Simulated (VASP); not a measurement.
# Y (P6_3/mmc) in VASP: notebook

Y is run at these levels: PBE; tasks: single point.

All numbers are computed with VASP 6.6.1; they aren't measurements. Logs are shortened: lines on timing, memory, paths and dates and some standing lists are left out, and cuts for length are marked.

**1. The cell of the first run**

The structure is hexagonal, space group P6_3/mmc (No. 194). The conventional cell has a = 3.681 Å, b = 3.681 Å, c = 5.702 Å, α = 90.00°, β = 90.00°, γ = 120.00°. Within 4.7 Å of Y (site symmetry -6m2) lie 12 Y at 3.56 to 3.68 Å.

**2. Single point, PBE**

INCAR reads:

```
PREC     = Accurate       # precision mode
ENCUT    = 500            # plane-wave cutoff, eV
EDIFF    = 1E-6           # SCF threshold, eV
ISMEAR   = -1             # smearing method
SIGMA    = 0.05           # smearing width, eV
LREAL    = False          # projectors in reciprocal space
LASPH    = True           # aspherical terms in the spheres
NELM     = 120            # most SCF steps
ALGO     = Normal         # electronic algorithm
ISIF     = 2              # what is computed and relaxed
LWAVE    = False          # write WAVECAR
LCHARG   = True           # write CHGCAR
GGA      = PE             # functional
LELF     = True           # ELF
LVHAR    = True         
NBANDS   = 18             # bands
GGA_COMPAT= False
```

KPOINTS reads:

```
regular mesh
0
Gamma
  6 6 4
```

POSCAR reads:

```
Y
1.0
    3.6812000079      0.0000000000      0.0000000000
   -1.8406000039      3.1880127232      0.0000000000
    0.0000000000      0.0000000000      5.7017047551
Y
2
Direct
    0.3333333333      0.6666666667      0.2500000000
    0.6666666667      0.3333333333      0.7500000000
```

Potentials or basis: VASP PAW PBE potentials, release 64 (Y_sv).

Command:

```console
> cat potpaw_PBE.64/Y_sv/POTCAR > POTCAR
> mpirun -np 1 vasp_std > vasp.out
```

OUTCAR:

```text
PREC = Accurate
   ENCUT = 500
   EDIFF = 1E-6
   ISMEAR = -1
   LREAL = False
   LASPH = True
   NELM = 120
   ISIF = 2
   GGA = PE

 ion  position               nearest neighbor table
   1  0.333  0.667  0.250-   2 3.56   2 3.56   2 3.56   2 3.56   2 3.56   2 3.56
   2  0.667  0.333  0.750-   1 3.56   1 3.56   1 3.56   1 3.56   1 3.56   1 3.56

  LATTYP: Found a hexagonal cell.
 ALAT       =     3.6812000079
 C/A-ratio  =     1.5488712221

  Lattice vectors:

 A1 = (   3.6812000079,   0.0000000000,   0.0000000000)
 A2 = (  -1.8406000039,   3.1880127232,   0.0000000000)
 A3 = (   0.0000000000,   0.0000000000,   5.7017047551)

Analysis of symmetry for initial positions (statically):
=====================================================================
 Subroutine PRICEL returns:
 Original cell was already a primitive cell.

 Routine SETGRP: Setting up the symmetry group for a
 hexagonal supercell.

 Subroutine GETGRP returns: Found 24 space group operations
 (whereof 12 operations were pure point group operations)
 out of a pool of 24 trial point group operations.

The static configuration has the point symmetry D_3d.
 The point group associated with its full space group is D_6h.

Analysis of symmetry for dynamics (positions and initial velocities):
=====================================================================
 Subroutine PRICEL returns:
 Original cell was already a primitive cell.

 Routine SETGRP: Setting up the symmetry group for a
 hexagonal supercell.

 Subroutine GETGRP returns: Found 24 space group operations
 (whereof 12 operations were pure point group operations)
 out of a pool of 24 trial point group operations.

The dynamic configuration has the point symmetry D_3d.
 The point group associated with its full space group is D_6h.

 Subroutine INISYM returns: Found 24 space group operations
 (whereof 12 operations are pure point group operations),
 and found     1 'primitive' translations

----------------------------------------------------------------------------------------

                                     Primitive cell

  volume of cell :      66.9136

  direct lattice vectors                    reciprocal lattice vectors
     3.681200008  0.000000000  0.000000000     0.271650548  0.156837517  0.000000000
    -1.840600004  3.188012723  0.000000000     0.000000000  0.313675034  0.000000000
     0.000000000  0.000000000  5.701704755     0.000000000  0.000000000  0.175386142

  length of vectors
     3.681200008  3.681200008  5.701704755     0.313675034  0.313675034  0.175386142

  position of ions in fractional coordinates (direct lattice)
     0.333333333  0.666666667  0.250000000
     0.666666667  0.333333333  0.750000000

  ion indices of the primitive-cell ions
   primitive index   ion index
                 1           1
                 2           2

----------------------------------------------------------------------------------------

 KPOINTS: regular mesh

Automatic generation of k-mesh.
 Grid dimensions read from file:
 generate k-points for:    6    6    4

 Generating k-lattice:

  Cartesian coordinates                     Fractional coordinates (reciprocal lattice)
     0.045275091  0.026139586  0.000000000     0.166666667  0.000000000  0.000000000
     0.000000000  0.052279172  0.000000000     0.000000000  0.166666667  0.000000000
     0.000000000  0.000000000  0.043846536     0.000000000  0.000000000  0.250000000

  Length of vectors
     0.052279172  0.052279172  0.043846536

  Shift w.r.t. Gamma in fractional coordinates (k-lattice)
     0.000000000  0.000000000  0.000000000

 Subroutine IBZKPT returns following result:
 ===========================================

 Found     21 irreducible k-points:

 Following reciprocal coordinates:
            Coordinates               Weight
  0.000000  0.000000  0.000000      1.000000
  0.166667 -0.000000  0.000000      6.000000
  0.333333  0.000000  0.000000      6.000000
  0.500000 -0.000000  0.000000      3.000000
  0.166667  0.166667  0.000000      6.000000
  0.333333  0.166667  0.000000     12.000000
[... 13 lines left out ...]
  0.333333  0.166667  0.500000     12.000000
  0.333333  0.333333  0.500000      2.000000
   k-points           NKPTS =     21   k-points in BZ     NKDIM =     21   number of bands    NBANDS=     18
   number of dos      NEDOS =    301   number of ions     NIONS =      2
   total plane-waves  NPLWV =  32928
   dimension x,y,z NGX =    28 NGY =   28 NGZ =   42
   dimension x,y,z NGXF=    56 NGYF=   56 NGZF=   84
   ions per type =               2
   NGX,Y,Z   is equivalent  to a cutoff of  12.65, 12.65, 12.25 a.u.
   NGXF,Y,Z  is equivalent  to a cutoff of  25.29, 25.29, 24.49 a.u.
 SYSTEM =  unknown system
   PREC   = accura    normal or accurate (medium, high low for compatibility)
   ISTART =      0    job   : 0-new  1-cont  2-samecut
   ICHARG =      2    charge: 1-file 2-atom 10-const
   ISPIN  =      1    spin polarized calculation?
   LNONCOLLINEAR =      F non collinear calculations
   LSORBIT =      F    spin-orbit coupling
   LASPH  =      T    aspherical Exc in radial PAW
   ENCUT  =  500.0 eV  36.75 Ry    6.06 a.u.   6.71  6.71 10.40*2*pi/ulx,y,z
   NELM   =    120;   NELMIN=  2; NELMDL= -5     # of ELM steps
   EDIFF  = 0.1E-05   stopping-criterion for ELM
   LREAL  =      F    real-space projection
   EDIFFG = 0.1E-04   stopping-criterion for IOM
   NSW    =      0    number of steps for IOM
   IBRION =     -1    ionic relax: 0-MD 1-quasi-New 2-CG
   NFREE  =      0    steps in history (QN), initial steepest desc. (CG)
   ISIF   =      2    stress and relaxation
   ISYM   =      2    0-nonsym 1-usesym 2-fastsym
   POTIM  = 0.5000    time-step for ionic-motion
   TEBEG  =    0.0;   TEEND  =   0.0 temperature during run
   PSTRESS=    0.0 pullay stress
   NELECT =      22.0000    total number of electrons
   NUPDOWN=      -1.0000    fix difference up-down
   EMIN   =  10.00;   EMAX   =-10.00  energy-range for DOS
   EFERMI =   0.00;   METHOD = LEGACY
   ISMEAR =    -1;   SIGMA  =   0.05  broadening in eV -4-tet -1-fermi 0-gaus
   EFERMI_NEDOS =   21; number of points for ismear=-14 and -15
   IALGO  =     38    algorithm
   IMIX   =      4    mixing-type and parameters
     AMIX     =   0.40;   BMIX     =  1.00
     AMIX_MAG =   1.60;   BMIX_MAG =  1.00
  volume/ion in A,a.u.               =      33.46       225.78
  Fermi-wavevector in a.u.,A,eV,Ry     =   1.129911  2.135223 17.370550  1.276699
  Thomas-Fermi vector in A             =   2.266606
   LORBIT       =      0    0 simple, 1 ext, 2 COOP (PROOUT), +10 PAW based schemes
   GGA     = PE    functional components
   LHFCALC =     F    Hartree Fock is set to
   AEXX    =    0.0000 exact exchange contribution
   IVDW    =     0    specifies the selected vdW correction
   LEPSILON=     F    determine dielectric tensor
   LRPA    =     F    only Hartree local field effects (RPA)
 non-spin polarized calculation
  energy-cutoff  :      500.00
  volume of cell :       66.91
 maximum number of plane-waves:      1725
 NGX is ok and might be reduce to    28

 number of electron      21.9999999 magnetization

 Free energy of the ion-electron system (eV)
  ---------------------------------------------------
  ext. energy  EPLUGINS =         0.00000000
  ---------------------------------------------------
  free energy    TOTEN  =       -12.89393896 eV

  energy without entropy =      -12.86534993  energy(sigma->0) =      -12.87964445

 E-fermi :   2.9429     XC(G=0):  -9.3569

 val. band max:        2.8943856974   @ k =   0.3333   0.1667   0.2500
 cond. band min:       2.9845315585   @ k =   0.1667   0.1667   0.0000
 fundamental gap:      0.0901458611
 Fermi energy:         2.9429089850

 k-point     1 :       0.0000    0.0000    0.0000
  band No.  band energies     occupation
      1     -39.8343      2.00000
      2     -39.7634      2.00000
      3     -20.0881      2.00000
      4     -19.6504      2.00000
      5     -19.6504      2.00000
      6     -19.5606      2.00000
[... 10 lines left out ...]
     17       5.5864      0.00000
     18       5.5864      0.00000

 k-point     2 :       0.1667   -0.0000    0.0000
  band No.  band energies     occupation
      1     -39.8225      2.00000
      2     -39.7600      2.00000
      3     -20.0432      2.00000
      4     -19.7338      2.00000
      5     -19.6791      2.00000
      6     -19.6473      2.00000
[... 10 lines left out ...]
     17       5.6521      0.00000
     18       5.7159      0.00000

 k-point     3 :       0.3333    0.0000    0.0000
  band No.  band energies     occupation
      1     -39.7965      2.00000
      2     -39.7557      2.00000
      3     -19.9332      2.00000
      4     -19.9023      2.00000
      5     -19.8098      2.00000
      6     -19.7324      2.00000
[... 10 lines left out ...]
     17       6.7619      0.00000
     18       6.9664      0.00000

 k-point     4 :       0.5000   -0.0000    0.0000
  band No.  band energies     occupation
      1     -39.7801      2.00000
      2     -39.7568      2.00000
      3     -19.9868      2.00000
      4     -19.8865      2.00000
      5     -19.8506      2.00000
      6     -19.7577      2.00000
[... 312 lines left out ...]
      4     -19.9195      2.00000
      5     -19.6929      2.00000
      6     -19.6929      2.00000
[... 10 lines left out ...]
     17       7.0877      0.00000
     18       7.0877      0.00000

 k-point    20 :       0.3333    0.1667    0.5000
  band No.  band energies     occupation
      1     -39.7684      2.00000
      2     -39.7684      2.00000
      3     -19.9973      2.00000
      4     -19.9973      2.00000
      5     -19.7548      2.00000
      6     -19.7548      2.00000
[... 10 lines left out ...]
     17       7.6340      0.00000
     18       7.6340      0.00000

 k-point    21 :       0.3333    0.3333    0.5000
  band No.  band energies     occupation
      1     -39.7646      2.00000
      2     -39.7646      2.00000
      3     -19.9745      2.00000
      4     -19.9745      2.00000
      5     -19.8356      2.00000
      6     -19.8356      2.00000
[... 10 lines left out ...]
     17       7.2925      0.00000
     18       7.2925      0.00000

------------------------ aborting loop because EDIFF is reached ----------------------------------------

  FORCE on cell =-STRESS in cart. coord.  units (eV):
  Direction    XX          YY          ZZ          XY          YZ          ZX
  --------------------------------------------------------------------------------------
  -------------------------------------------------------------------------------------
  Total       -0.2996392     -0.2996392     -0.3223547     -0.0000000      0.0000000      0.0000000
  in kB       -7.1745568     -7.1745568     -7.7184553     -0.0000000      0.0000000      0.0000000
  external PRESSURE =      -7.3558563 kB  Pullay stress =       0.0000000 kB

 VOLUME and BASIS-vectors are now :
 -----------------------------------------------------------------------------
  energy-cutoff  :      500.00
  volume of cell :       66.91
      direct lattice vectors                 reciprocal lattice vectors
     3.681200008  0.000000000  0.000000000     0.271650548  0.156837517  0.000000000
    -1.840600004  3.188012723  0.000000000     0.000000000  0.313675034  0.000000000
     0.000000000  0.000000000  5.701704755     0.000000000  0.000000000  0.175386142

 POSITION                                       TOTAL-FORCE (eV/Angst)
 -----------------------------------------------------------------------------------
     -0.00000      2.12534      1.42543         0.000000      0.000000      0.000000
      1.84060      1.06267      4.27628         0.000000     -0.000000      0.000000
 -----------------------------------------------------------------------------------
    total drift:                                0.000000     -0.000000      0.000000

  FREE ENERGIE OF THE ION-ELECTRON SYSTEM (eV)
  ---------------------------------------------------
  free  energy   TOTEN  =       -12.8939389628 eV

  energy  without entropy=      -12.8653499326  energy(sigma->0) =      -12.87964445
```

It took 63 s on 1 thread of Intel Xeon 8259CL, shared host; peak memory 0.19 GiB.

Results:

```yaml
Free_energy: -12.8939 eV
Pressure: -0.7 GPa
Band_gap_on_the_k_mesh: zero (bands 11 and 12 overlap by 1.46 eV)
```

**3. Single point, PBE**

This run uses another cell than the first one, of 32.47 Å³/atom.

INCAR reads:

```
SYSTEM = Y
PREC = Accurate ; ENCUT = 500
EDIFF = 1E-6 ; ISMEAR = -1
SIGMA = 0.05 ; LREAL = .False.
LASPH = .True. ; NELM = 120
ALGO = Normal ; ISIF = 2
LWAVE = .False. ; LCHARG = .False.
GGA = PE ; NBANDS = 18
GGA_COMPAT = .False.
```

KPOINTS reads:

```
regular mesh
0
Gamma
  7 7 4
  0 0 0
```

POSCAR reads:

```
Y
1.0
    3.6445687220      0.0000000000      0.0000000000
   -1.8222843610      3.1562890991      0.0000000000
    0.0000000000      0.0000000000      5.6449676105
Y
2
Direct
    0.3333333333      0.6666666667      0.2500000000
    0.6666666667      0.3333333333      0.7500000000
```

Potentials or basis: VASP PAW PBE potentials, release 64 (Y_sv).

Command:

```console
> cat potpaw_PBE.64/Y_sv/POTCAR > POTCAR
> mpirun -np 1 vasp_std > vasp.out
```

Wall time 64 s (1 thread of Intel Xeon 8259CL, shared host); peak memory 0.19 GiB.

The run converged. Its results:

```
Free energy            : -12.8888 eV
Pressure               : 0.5 GPa
Band gap on the k mesh : zero (bands 11 and 12 overlap by 1.48 eV)
```

Levels at points of the mesh, in eV from the Fermi level:
| k point | band 7 | band 8 | band 9 | band 10 | band 11 | band 12 | band 13 | band 14 |
| --- | --- | --- | --- | --- | --- | --- | --- | --- |
| (0.00, 0.00, 0.00) | -22.38 | -22.34 | -4.71 | -1.87 | 1.00 | 1.73 | 1.73 | 2.14 |
| (0.00, 0.00, 0.50) | -22.43 | -22.43 | -3.24 | -3.24 | 1.00 | 1.00 | 1.63 | 1.63 |

**4. Single point, PBE**

This run uses another cell than the first one, of 32.96 Å³/atom.

INCAR reads:

```
ALGO     = Normal         # electronic algorithm
EDIFF    = 1E-6           # SCF threshold, eV
ENCUT    = 500            # plane-wave cutoff, eV
GGA      = PE             # functional
GGA_COMPAT= False        
ISIF     = 2              # what is computed and relaxed
ISMEAR   = -1             # smearing method
LASPH    = True           # aspherical terms in the spheres
LCHARG   = False          # write CHGCAR
LREAL    = False          # projectors in reciprocal space
LWAVE    = False          # write WAVECAR
NBANDS   = 18             # bands
NELM     = 120            # most SCF steps
PREC     = Accurate       # precision mode
SIGMA    = 0.05           # smearing width, eV
```

KPOINTS reads:

```
k-points
0
Gamma
  7 7 4
```

POSCAR reads:

```
Y
1.0
    3.6629759470      0.0000000000      0.0000000000
   -1.8314879735      3.1722302235      0.0000000000
    0.0000000000      0.0000000000      5.6734780316
Y
2
Direct
    0.3333333333      0.6666666667      0.2500000000
    0.6666666667      0.3333333333      0.7500000000
```

Command:

```console
> cat potpaw_PBE.64/Y_sv/POTCAR > POTCAR
> mpirun -np 1 vasp_std > vasp.out
```

Run time: 74 s. Hardware: 1 thread of Intel Xeon 8259CL, shared host; peak memory 0.19 GiB.

The run converged. Its results:

```
Free energy            : -12.8900 eV
Pressure               : -0.1 GPa
Band gap on the k mesh : zero (bands 11 and 12 overlap by 1.47 eV)
```

Levels at points of the mesh, in eV from the Fermi level:
```
           k point  band 8  band 9  band 10  band 11  band 12  band 13
(0.00, 0.00, 0.00)  -22.38   -4.69    -1.84     0.96     1.72     1.72
(0.00, 0.00, 0.50)  -22.48   -3.23    -3.23     0.99     0.99     1.62
```

**5. Single point, PBE**

This run uses another cell than the first one, of 32.96 Å³/atom.

INCAR reads:

```
SYSTEM = Y
ALGO = Normal
EDIFF = 1E-6
ENCUT = 500
GGA = PE
GGA_COMPAT = .FALSE.
ISIF = 2
ISMEAR = -1
LASPH = .TRUE.
LCHARG = .FALSE.
LREAL = .FALSE.
LWAVE = .FALSE.
NBANDS = 18
NELM = 120
PREC = Accurate
SIGMA = 0.05
```

KPOINTS reads:

```
k-points
0
G
  7 7 4
  0 0 0
```

POSCAR is that of step 4.

Command:

```console
> cat potpaw_PBE.64/Y_sv/POTCAR > POTCAR
> mpirun -np 1 vasp_std > vasp.out
```

Run time: 64 s. Hardware: 1 thread of Intel Xeon 8259CL, shared host; peak memory 0.19 GiB.

Results (log left out):

```yaml
Free_energy: -12.8900 eV
Pressure: -0.1 GPa
Band_gap_on_the_k_mesh: zero (bands 11 and 12 overlap by 1.47 eV)
```

Levels at points of the mesh, in eV from the Fermi level:
```csv
k point,band 7,band 8,band 9,band 10,band 11,band 12,band 13,band 14
"(0.00, 0.00, 0.00)",-22.43,-22.38,-4.69,-1.84,0.96,1.72,1.72,2.13
"(0.00, 0.00, 0.50)",-22.48,-22.48,-3.23,-3.23,0.99,0.99,1.62,1.62
```

**6. The runs side by side**

| cell | k mesh | gap on the mesh (eV) | pressure (GPa) |
| --- | --- | --- | --- |
| a = 3.681, b = 3.681, c = 5.702 Å, angles 90.0, 90.0, 120.0°, 2 atoms | 6 × 6 × 4 | none | -0.7 |
| a = 3.645, b = 3.645, c = 5.645 Å, angles 90.0, 90.0, 120.0°, 2 atoms | 7 × 7 × 4 | none | 0.5 |
| a = 3.663, b = 3.663, c = 5.673 Å, angles 90.0, 90.0, 120.0°, 2 atoms | 7 × 7 × 4 | none | -0.1 |

Alike in all rows: task single point; level PBE; potentials or basis VASP PAW PBE potentials, release 64 (Y_sv); no spin polarisation; cutoff (eV) 500; smearing fermi-dirac 0.05 eV.

Total energies depend on the potentials used, so only differences within one code and one set of settings carry meaning.

The gap in the log of VASP goes by the Fermi energy; the results here count the filled bands.